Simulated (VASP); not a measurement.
# Si12CN14 (a cell with a defect) in VASP: notebook

Runs on Si12CN14 (a cell with a defect). Level: PBE. Tasks: single point.

Everything below comes from runs of VASP 6.6.1. Logs are shortened: lines on timing, memory, paths and dates and some standing lists are left out, and cuts for length are marked.

### 1 The cell of the first run

The cell holds a defect, 27 atoms: a = 7.559 Å, b = 7.558 Å, c = 5.771 Å, α = 90.00°, β = 90.00°, γ = 120.00°.

### 2 Single point, PBE

Contents of INCAR:

```
SYSTEM = Si12CN14
PREC = Accurate
ENCUT = 520
EDIFF = 1E-6
ISMEAR = 0
SIGMA = 0.02
LREAL = .False.
LASPH = .True.
NELM = 120
ALGO = Normal
ISIF = 2
LWAVE = .False.
LCHARG = .True.
GGA = PE
LELF = .True.
LVHAR = .True.
NELECT = 124.0
NBANDS = 80
GGA_COMPAT = .False.
```

Contents of KPOINTS:

```
regular mesh
0
Gamma
  2 2 2
  0 0 0
```

Contents of POSCAR:

```
Si12CN14
1.0
    7.5585000000      0.0000000000      0.0000000000
   -3.7792500000      6.5458530000      0.0000000000
    0.0000000000      0.0000000000      5.7710000000
Si N C
12 14 1
Direct
    0.1709148024      0.7681848340      0.1250000000
    0.3987589281      0.1571048112      0.3985955640
    0.2394498260      0.4046523807      0.1250000000
    0.8317154256      0.2364921730      0.3738643216
    0.5907720411      0.8265495727      0.1250000000
    0.7612774446      0.5865302811      0.3723545313
    0.1814513650      0.8046311153      0.6250000000
    0.3987589281      0.1571048112      0.8514044360
    0.2376865225      0.4196834240      0.6250000000
    0.8317154256      0.2364921730      0.8761356784
    0.5975553237      0.8278766725      0.6250000000
    0.7612774446      0.5865302811      0.8776454687
    0.3356485260      0.0273706116      0.1250000000
    0.2961589386      0.3218729477      0.3787201525
    0.9772877696      0.3062757444      0.1250000000
    0.6869503727      0.9741309498      0.3720207936
    0.6822262397      0.6576418688      0.1250000000
    0.0209145318      0.7030287726      0.3712822734
    0.3312242963      0.6648088492      0.1250000000
    0.6660663826      0.3281010130      0.3710237394
    0.2961589386      0.3218729477      0.8712798475
    0.9709096845      0.2990180195      0.6250000000
    0.6869503727      0.9741309498      0.8779792064
    0.6970337759      0.6637461917      0.6250000000
    0.0209145318      0.7030287726      0.8787177266
    0.6660663826      0.3281010130      0.8789762606
    0.3339555409     -0.3145608372      0.6250000000
```

Potentials or basis: VASP PAW PBE potentials, release 64 (Si, N, C).

Started as:

```console
> cat potpaw_PBE.64/Si/POTCAR potpaw_PBE.64/N/POTCAR potpaw_PBE.64/C/POTCAR > POTCAR
> mpirun -np 1 vasp_std > vasp.out
```

OUTCAR:

```text
SYSTEM = Si12CN14
   PREC = Accurate
   ENCUT = 520
   EDIFF = 1E-6
   ISMEAR = 0
   LREAL = .False.
   LASPH = .True.
   NELM = 120
   ISIF = 2
   GGA = PE
   NELECT = 124.0

 ion  position               nearest neighbor table
   1  0.171  0.768  0.125-  13 1.72  18 1.73  25 1.73  19 1.74   7 2.90   7 2.90   5 2.98   8 3.01
                             2 3.01   3 3.04  12 3.04   6 3.04
   2  0.399  0.157  0.399-  14 1.77  20 1.78  13 1.79   8 2.61   7 2.67   1 3.01   4 3.02   6 3.03
                             9 3.09   3 3.11
   3  0.239  0.405  0.125-  19 1.73  14 1.73  21 1.73  15 1.73   9 2.89   9 2.89   5 2.96   1 3.04
                            10 3.04   4 3.04   8 3.11   2 3.11
   4  0.832  0.236  0.374-  20 1.71  22 1.71  16 1.72  15 1.72  10 2.87  10 2.90   6 2.95   2 3.02
                             9 3.03   3 3.04  11 3.05   5 3.06
   5  0.591  0.827  0.125-  19 1.72  17 1.73  16 1.73  23 1.73  11 2.89  11 2.89   3 2.96   1 2.98
                            12 3.05   6 3.05  10 3.06   4 3.06
   6  0.761  0.587  0.372-  18 1.70  20 1.71  24 1.73  17 1.73  12 2.85  12 2.92   4 2.95   2 3.03
                            11 3.04   1 3.04   5 3.05   7 3.11
   7  0.181  0.805  0.625-  27 1.78  25 1.81  18 1.81   8 2.67   2 2.67   1 2.90   1 2.90  11 3.06
                             6 3.11  12 3.11   9 3.14
   8  0.399  0.157  0.851-  21 1.77  26 1.78  13 1.79   2 2.61   7 2.67   1 3.01  10 3.02  12 3.03
                             9 3.09   3 3.11
   9  0.238  0.420  0.625-  22 1.75  21 1.76  14 1.76  27 1.76   3 2.89   3 2.89  11 2.92   4 3.03
[... 8 lines left out ...]
  14  0.296  0.322  0.379-   3 1.73   9 1.76   2 1.77
  15  0.977  0.306  0.125-   4 1.72  10 1.72   3 1.73
  16  0.687  0.974  0.372-   4 1.72   5 1.73  11 1.75
  17  0.682  0.658  0.125-   5 1.73   6 1.73  12 1.73
  18  0.021  0.703  0.371-   6 1.70   1 1.73   7 1.81
  19  0.331  0.665  0.125-   5 1.72   3 1.73   1 1.74
  20  0.666  0.328  0.371-   4 1.71   6 1.71   2 1.78
  21  0.296  0.322  0.871-   3 1.73   9 1.76   8 1.77
  22  0.971  0.299  0.625-   4 1.71  10 1.71   9 1.75
  23  0.687  0.974  0.878-  10 1.72   5 1.73  11 1.75
  24  0.697  0.664  0.625-   6 1.73  12 1.73  11 1.74
  25  0.021  0.703  0.879-  12 1.70   1 1.73   7 1.81
  26  0.666  0.328  0.879-  10 1.71  12 1.71   8 1.78
  27  0.334  0.685  0.625-  11 1.73   9 1.76   7 1.78

  LATTYP: Found a hexagonal cell.
 ALAT       =     7.5585000000
 C/A-ratio  =     0.7635112787

  Lattice vectors:

 A1 = (   7.5585000000,   0.0000000000,   0.0000000000)
 A2 = (  -3.7792500000,   6.5458530000,   0.0000000000)
 A3 = (   0.0000000000,   0.0000000000,   5.7710000000)

Analysis of symmetry for initial positions (statically):
=====================================================================
 Subroutine PRICEL returns:
 Original cell was already a primitive cell.

 Routine SETGRP: Setting up the symmetry group for a
 hexagonal supercell.

 Subroutine GETGRP returns: Found  2 space group operations
 (whereof  1 operations were pure point group operations)
 out of a pool of 24 trial point group operations.

The static configuration has the point symmetry C_1 .
 The point group associated with its full space group is C_1h.

Analysis of symmetry for dynamics (positions and initial velocities):
=====================================================================
 Subroutine PRICEL returns:
 Original cell was already a primitive cell.

 Routine SETGRP: Setting up the symmetry group for a
 hexagonal supercell.

 Subroutine GETGRP returns: Found  2 space group operations
 (whereof  1 operations were pure point group operations)
 out of a pool of 24 trial point group operations.

The dynamic configuration has the point symmetry C_1 .
 The point group associated with its full space group is C_1h.

 Subroutine INISYM returns: Found  2 space group operations
 (whereof  1 operations are pure point group operations),
 and found     1 'primitive' translations

----------------------------------------------------------------------------------------

                                     Primitive cell

  volume of cell :     285.5308

  direct lattice vectors                    reciprocal lattice vectors
     7.558500000  0.000000000  0.000000000     0.132301383  0.076384239  0.000000000
    -3.779250000  6.545853000  0.000000000     0.000000000  0.152768478  0.000000000
     0.000000000  0.000000000  5.771000000     0.000000000  0.000000000  0.173280194

  length of vectors
     7.558500000  7.558499987  5.771000000     0.152768478  0.152768478  0.173280194

  position of ions in fractional coordinates (direct lattice)
     0.170914802  0.768184834  0.125000000
     0.398758928  0.157104811  0.398595564
     0.239449826  0.404652381  0.125000000
     0.831715426  0.236492173  0.373864322
     0.590772041  0.826549573  0.125000000
     0.761277445  0.586530281  0.372354531
[... 19 lines left out ...]
     0.666066383  0.328101013  0.878976261
     0.333955541  0.685439163  0.625000000

  ion indices of the primitive-cell ions
   primitive index   ion index
                 1           1
                 2           2
                 3           3
                 4           4
                 5           5
                 6           6
[... 19 lines left out ...]
                26          26
                27          27

----------------------------------------------------------------------------------------

 KPOINTS: regular mesh

Automatic generation of k-mesh.
 Grid dimensions read from file:
 generate k-points for:    2    2    2

 Generating k-lattice:

  Cartesian coordinates                     Fractional coordinates (reciprocal lattice)
     0.066150691  0.038192119  0.000000000     0.500000000 -0.000000000  0.000000000
     0.000000000  0.076384239  0.000000000     0.000000000  0.500000000  0.000000000
     0.000000000  0.000000000  0.086640097     0.000000000  0.000000000  0.500000000

  Length of vectors
     0.076384239  0.076384239  0.086640097

  Shift w.r.t. Gamma in fractional coordinates (k-lattice)
     0.000000000  0.000000000  0.000000000

 Subroutine IBZKPT returns following result:
 ===========================================

 Found      8 irreducible k-points:

 Following reciprocal coordinates:
            Coordinates               Weight
  0.000000  0.000000  0.000000      1.000000
  0.500000  0.000000  0.000000      1.000000
  0.000000  0.500000  0.000000      1.000000
  0.500000  0.500000  0.000000      1.000000
  0.000000  0.000000  0.500000      1.000000
  0.500000  0.000000  0.500000      1.000000
  0.000000  0.500000  0.500000      1.000000
  0.500000  0.500000  0.500000      1.000000
   k-points           NKPTS =      8   k-points in BZ     NKDIM =      8   number of bands    NBANDS=     80
   number of dos      NEDOS =    301   number of ions     NIONS =     27
   total plane-waves  NPLWV = 150528
   dimension x,y,z NGX =    56 NGY =   56 NGZ =   48
   dimension x,y,z NGXF=   112 NGYF=  112 NGZF=   96
   ions per type =              12  14   1
   NGX,Y,Z   is equivalent  to a cutoff of  12.32, 12.32, 13.83 a.u.
   NGXF,Y,Z  is equivalent  to a cutoff of  24.63, 24.63, 27.65 a.u.
 SYSTEM =  Si12CN14
   PREC   = accura    normal or accurate (medium, high low for compatibility)
   ISTART =      0    job   : 0-new  1-cont  2-samecut
   ICHARG =      2    charge: 1-file 2-atom 10-const
   ISPIN  =      1    spin polarized calculation?
   LNONCOLLINEAR =      F non collinear calculations
   LSORBIT =      F    spin-orbit coupling
   LASPH  =      T    aspherical Exc in radial PAW
   ENCUT  =  520.0 eV  38.22 Ry    6.18 a.u.  14.05 14.05 10.73*2*pi/ulx,y,z
   NELM   =    120;   NELMIN=  2; NELMDL= -5     # of ELM steps
   EDIFF  = 0.1E-05   stopping-criterion for ELM
   LREAL  =      F    real-space projection
[... 7 lines left out ...]
   TEBEG  =    0.0;   TEEND  =   0.0 temperature during run
   PSTRESS=    0.0 pullay stress
   NELECT =     124.0000    total number of electrons
   NUPDOWN=      -1.0000    fix difference up-down
   EMIN   =  10.00;   EMAX   =-10.00  energy-range for DOS
   EFERMI =   0.00;   METHOD = LEGACY
   ISMEAR =     0;   SIGMA  =   0.02  broadening in eV -4-tet -1-fermi 0-gaus
   EFERMI_NEDOS =   21; number of points for ismear=-14 and -15
   IALGO  =     38    algorithm
   IMIX   =      4    mixing-type and parameters
     AMIX     =   0.40;   BMIX     =  1.00
     AMIX_MAG =   1.60;   BMIX_MAG =  1.00
  volume/ion in A,a.u.               =      10.58        71.37
  Fermi-wavevector in a.u.,A,eV,Ry     =   1.239741  2.342771 20.911591  1.536959
  Thomas-Fermi vector in A             =   2.374212
   LORBIT       =      0    0 simple, 1 ext, 2 COOP (PROOUT), +10 PAW based schemes
   GGA     = PE    functional components
   LHFCALC =     F    Hartree Fock is set to
   AEXX    =    0.0000 exact exchange contribution
   IVDW    =     0    specifies the selected vdW correction
   LEPSILON=     F    determine dielectric tensor
   LRPA    =     F    only Hartree local field effects (RPA)
 non-spin polarized calculation
 Gauss-broadening in eV      SIGMA  =   0.02
  energy-cutoff  :      520.00
  volume of cell :      285.53
 maximum number of plane-waves:      7724
   NGX = 29   NGY = 29   NGZ = 21

 number of electron     124.0000000 magnetization

 Free energy of the ion-electron system (eV)
  ---------------------------------------------------
  ext. energy  EPLUGINS =         0.00000000
  ---------------------------------------------------
  free energy    TOTEN  =      -195.66339597 eV

  energy without entropy =     -195.66235425  energy(sigma->0) =     -195.66287511

 E-fermi :   9.5360     XC(G=0): -10.9248

 val. band max:        9.5160218621   @ k =   0.0000   0.0000   0.0000
 cond. band min:       9.5559458470   @ k =   0.0000   0.5000   0.5000
 fundamental gap:      0.0399239849
 Fermi energy:         9.5359838546

 k-point     1 :       0.0000    0.0000    0.0000
  band No.  band energies     occupation
      1     -11.4537      2.00000
      2     -10.1371      2.00000
      3      -9.8190      2.00000
      4      -9.3771      2.00000
      5      -9.1770      2.00000
      6      -9.0813      2.00000
[... 605 lines left out ...]
     73      13.8301      0.00000
     74      13.9569      0.00000
 [bands above 74 left out]

------------------------ aborting loop because EDIFF is reached ----------------------------------------

  FORCE on cell =-STRESS in cart. coord.  units (eV):
  Direction    XX          YY          ZZ          XY          YZ          ZX
  --------------------------------------------------------------------------------------
  -------------------------------------------------------------------------------------
  Total       44.0218958     38.5117930     38.0864816      6.1611711      0.0000000      0.0000000
  in kB      247.0167391    216.0983153    213.7117976     34.5717142      0.0000000      0.0000000
  external PRESSURE =     225.6089507 kB  Pullay stress =       0.0000000 kB

 VOLUME and BASIS-vectors are now :
 -----------------------------------------------------------------------------
  energy-cutoff  :      520.00
  volume of cell :      285.53
      direct lattice vectors                 reciprocal lattice vectors
     7.558500000  0.000000000  0.000000000     0.132301383  0.076384239  0.000000000
    -3.779250000  6.545853000  0.000000000     0.000000000  0.152768478  0.000000000
     0.000000000  0.000000000  5.771000000     0.000000000  0.000000000  0.173280194

 POSITION                                       TOTAL-FORCE (eV/Angst)
 -----------------------------------------------------------------------------------
     -1.61130      5.02843      0.72137         0.000524     -0.003180      0.000000
      2.42028      1.02838      2.30029         0.001816      0.015582     -0.011247
      0.28060      2.64880      0.72137        -0.001637     -0.008419      0.000000
      5.39276      1.54804      2.15757         0.006317     -0.004818      0.001927
      1.34161      5.41047      0.72137         0.002722     -0.001234      0.000000
      3.53747      3.83934      2.14886         0.002637      0.002293      0.003611
[... 19 lines left out ...]
      3.79449      2.14770      5.07257        -0.004233     -0.001299     -0.001411
     -0.06624      4.48678      3.60688         0.010219      0.004063      0.000000
 -----------------------------------------------------------------------------------
    total drift:                                0.000431      0.000068      0.000000

  FREE ENERGIE OF THE ION-ELECTRON SYSTEM (eV)
  ---------------------------------------------------
  free  energy   TOTEN  =      -195.6633959670 eV

  energy  without entropy=     -195.6623542502  energy(sigma->0) =     -195.66287511
```

Wall time 5.5 min (1 thread of AMD EPYC 7R43 (Zen 3), shared host); peak memory 0.39 GiB.

Results:

- Free energy: -195.6634 eV
- Largest force: 0.019 eV/Å

Forces on the atoms (eV/Å):
```
Si   0.001 -0.003  0.000
Si   0.002  0.016 -0.011
Si  -0.002 -0.008  0.000
Si   0.006 -0.005  0.002
Si   0.003 -0.001  0.000
Si   0.003  0.002  0.004
Si  -0.008 -0.016  0.000
Si   0.002  0.016  0.011
Si  -0.011 -0.012  0.000
Si   0.006 -0.005 -0.002
Si   0.002  0.004  0.000
Si   0.003  0.002 -0.004
N    0.001 -0.014  0.000
N   -0.004  0.000  0.005
N   -0.006  0.004  0.000
N    0.006  0.000  0.009
N   -0.001 -0.002  0.000
N    0.000  0.008 -0.001
N   -0.002  0.000  0.000
N   -0.004 -0.001  0.001
N   -0.004  0.000 -0.005
N   -0.005  0.006  0.000
N    0.006  0.000 -0.009
N    0.002  0.000  0.000
N    0.000  0.008  0.001
N   -0.004 -0.001 -0.001
C    0.010  0.004  0.000
```

Levels at points of the mesh, in eV from the Fermi level:
```tsv
k point	band 60	band 61	band 62	band 63	band 64	band 65
(0.00, 0.00, 0.00)	-3.15	-1.29	-0.02	0.58	0.86	1.54
(0.50, 0.00, 0.00)	-3.13	-1.29	-0.59	0.81	0.89	1.86
(0.00, 0.50, 0.00)	-3.16	-1.30	-0.68	0.61	0.92	1.77
(0.50, 0.50, 0.00)	-3.15	-1.32	0.23	0.46	0.88	1.93
(0.00, 0.00, 0.50)	-3.12	-2.44	-1.06	0.47	1.40	2.97
(0.50, 0.00, 0.50)	-3.36	-2.45	-0.82	-0.20	1.20	2.59
(0.00, 0.50, 0.50)	-3.21	-2.20	-1.10	0.02	1.30	2.56
(0.50, 0.50, 0.50)	-3.36	-2.25	-1.53	0.46	1.08	2.77
```

Caveat: the k points lie up to 0.54 Å⁻¹ apart; the cell carries a net charge on a neutralising background, which shifts energy and pressure; the cell is charged against a uniform background, so pressure and absolute levels hang on convention.

### 3 Single point, PBE

Contents of INCAR:

```
PREC = Accurate
ENCUT = 520
EDIFF = 1E-6
ISMEAR = 0
SIGMA = 0.02
LREAL = F
LASPH = T
NELM = 120
ALGO = Normal
ISIF = 2
LWAVE = F
LCHARG = F
GGA = PE
NELECT = 124.0
NBANDS = 80
GGA_COMPAT = F
```

Contents of KPOINTS:

```
Automatic mesh
0
Gamma
  2 2 2
```

Contents of POSCAR:

```
Si12CN14
1.0
    7.5585000000      0.0000000000      0.0000000000
   -3.7792500000      6.5458530000      0.0000000000
    0.0000000000      0.0000000000      5.7710000000
Si N C
12 14 1
Direct
    0.1728960199      0.7767653811      0.1235570958
    0.3923878045      0.1760775868      0.3820554497
    0.2329830480      0.4140097555      0.1235023393
    0.8255694877      0.2268934240      0.3789345001
    0.5994203734      0.8249940840      0.1235196673
    0.7675905014      0.5832601190      0.3706352452
    0.1619634967      0.7389220320      0.6235288512
    0.3923801259      0.1760913360      0.8649494022
    0.2650289768      0.4868380026      0.6234682031
    0.8255294661      0.2268509543      0.8680549298
    0.5938236120      0.8043746170      0.6234550338
    0.7676129740      0.5832786040      0.8764150061
    0.3052523696      0.0407803231      0.1235051118
    0.3140085359      0.3619899500      0.3794853578
    0.9689097034      0.2926458935      0.1234803327
    0.6765424829      0.9632801103      0.3742985618
    0.6991707321      0.6648160293      0.1235214001
    0.0241336813      0.6811799776      0.3622108820
    0.3363507900      0.6788475085      0.1236023220
    0.6595267656      0.3233546491      0.3687390400
    0.3140234791      0.3620402108      0.8674910761
    0.9697397674      0.2934024030      0.6235068446
    0.6764692762      0.9632162531      0.8726815110
    0.7362987111      0.6801319859      0.6235298908
    0.0241610711      0.6812027401      0.8848684803
    0.6595202733      0.3233564823      0.8782540288
    0.3156838640      0.0108882677      0.6235151620
```

Potentials or basis: VASP PAW PBE potentials, release 64 (Si, N, C).

Started as:

```console
> cat potpaw_PBE.64/Si/POTCAR potpaw_PBE.64/N/POTCAR potpaw_PBE.64/C/POTCAR > POTCAR
> mpirun -np 1 vasp_std > vasp.out
```

Run time: 5.1 min. Hardware: 1 thread of AMD EPYC 7R43 (Zen 3), shared host; peak memory 0.4 GiB.

Results (log left out):

- Free energy: -196.3381 eV
- Largest force: 0.027 eV/Å

Forces on the atoms (eV/Å):
```
Si  -0.006  0.012 -0.003
Si  -0.013 -0.001 -0.016
Si  -0.005  0.001 -0.001
Si   0.001 -0.015 -0.022
Si   0.003 -0.008 -0.002
Si   0.004  0.019 -0.003
Si  -0.010  0.007  0.001
Si  -0.013  0.000  0.018
Si   0.007 -0.004  0.002
Si   0.001 -0.015  0.021
Si   0.003  0.012  0.002
Si   0.004  0.017  0.004
N    0.012  0.003  0.000
N    0.008  0.003 -0.005
N   -0.001  0.002  0.001
N    0.005  0.005 -0.001
N    0.006 -0.007  0.000
N    0.007  0.002 -0.002
N    0.000 -0.007 -0.001
N   -0.009 -0.007  0.007
N    0.010  0.002  0.007
N   -0.017  0.015 -0.001
N    0.005  0.009  0.002
N   -0.007 -0.011 -0.002
N    0.006  0.001  0.002
N   -0.008 -0.006 -0.006
C    0.009 -0.026 -0.002
```

Levels at points of the mesh, in eV from the Fermi level:
```tsv
k point	band 60	band 61	band 62	band 63	band 64	band 65
(0.00, 0.00, 0.00)	-2.28	-1.50	-0.33	1.92	2.33	2.42
(0.50, 0.00, 0.00)	-2.21	-1.79	-0.44	2.06	2.21	2.68
(0.00, 0.50, 0.00)	-2.21	-1.68	-0.39	2.17	2.24	2.55
(0.50, 0.50, 0.00)	-2.25	-1.49	-0.35	2.21	2.25	2.46
(0.00, 0.00, 0.50)	-2.47	-1.23	-0.15	1.60	2.38	3.43
(0.50, 0.00, 0.50)	-2.63	-1.65	-0.30	1.50	2.61	3.17
(0.00, 0.50, 0.50)	-2.35	-1.47	-0.33	1.46	2.44	3.16
(0.50, 0.50, 0.50)	-2.45	-1.28	-0.18	1.47	2.17	3.16
```

Caveat: the k points lie up to 0.54 Å⁻¹ apart; the cell carries a net charge on a neutralising background, which shifts energy and pressure; the cell is charged against a uniform background, so pressure and absolute levels hang on convention.
